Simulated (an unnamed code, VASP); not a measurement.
**HfSi2B2 in VASP and in the unnamed code**

File INCAR:

```
SYSTEM = HfSi2B2
ALGO = Normal ; EDIFF = 1E-6
EDIFFG = -0.04 ; ENCUT = 600
GGA = PE ; IBRION = 2
ISIF = 3 ; ISMEAR = 0
LASPH = .True. ; LCHARG = .False.
LREAL = .False. ; LWAVE = .False.
NELM = 100 ; NSW = 90
PREC = Accurate ; SIGMA = 0.1
```

File KPOINTS:

```
k-points
0
Gamma
  6 6 4
  0 0 0
```

Contents of POSCAR:

```
HfSi2B2
1.0
    3.4721177700      0.0000000000      0.0000000000
   -1.7360588800      3.0069421900      0.0000000000
    0.0000000000      0.0000000000      6.7785570700
Hf Si B
1 2 2
Direct
    0.0000000000      0.0000000000      0.0000000000
    0.0000000000      0.0000000000      0.6364517000
    0.0000000000      0.0000000000      0.3635483000
    0.3333333300      0.6666666700      0.0000000000
    0.6666666700      0.3333333300      0.0000000000
```

Input for the unnamed code:

```yaml
crystal:
  lattice:
    - [3.47211777, 0.0, 0.0]
    - [-1.73605888, 3.00694219, 0.0]
    - [0.0, 0.0, 6.77855707]
  atoms:
    - { symbol: Hf, position: [0.0, 0.0, 0.0] }
    - { symbol: Si, position: [0.0, 0.0, 0.6364517] }
    - { symbol: Si, position: [0.0, 0.0, 0.3635483] }
    - { symbol: B, position: [0.33333333, 0.66666667, 0.0] }
    - { symbol: B, position: [0.66666667, 0.33333333, 0.0] }
basis:
  ecutwfc: 420
kpoints:
  mp_grid: { grid: [6, 6, 4] }
hamiltonian:
  xc: pbe
scf:
  occupations: { method: gaussian, width: 0.1 }
  lower_state_search: "off"
output:
  forces: true
  stress: true
  eigenvalues: true
relax:
  adjacent_minimum: "off"
  f_tol: 0.04
  max_steps: 70
  cell: { stress_tol: 0.4 }
```

Alike in both runs: task relaxation of cell and atoms; functional PBE; k mesh 6 × 6 × 4; occupations gaussian, width 0.1 eV; no spin polarisation.

|  | VASP | unnamed code |
| --- | --- | --- |
| version | VASP 6.6.1 | unnamed code |
| potentials or method | VASP PAW PBE potentials, release 64 (Hf_pv, Si, B), cutoff 600 eV | scalar-relativistic, plane waves, PAW |
| valence electrons in the cell | 24 | 40 |

|  | VASP | unnamed code | unnamed code less VASP |
| --- | --- | --- | --- |
| gap on the k mesh at the Fermi level, each at its own relaxed structure (eV) | none | none | - |
| relaxed volume (Å³/atom) | 20.38 | 20.36 | -0.019 |
| relaxed cell length with the largest relative difference (Å) | 7.613 | 7.603 | -0.0100 |

A gap of «none» marks a metal or a gap that the smearing closes. VASP's potentials hold 24 valence electrons a cell and the unnamed code's 40, so a difference there can come from the potentials and not from the codes.

Spin-orbit coupling is off throughout. Noted on VASP's run: the volume moved by over 15 %.

Run times:

- unnamed code: 17 s of wall time on 1 thread of an Intel Xeon Platinum 8488C (Sapphire Rapids), started by `dft run input.yaml --threads 1 --pin off --max-ram 2560MiB --backend cpu --events-out ev --progress --plain --runs-dir out`.

Each time is that of a single run on a host shared with other jobs, which can slow it. The unnamed code's time covers its whole relaxation, of 8 steps. The unnamed code was a development build.
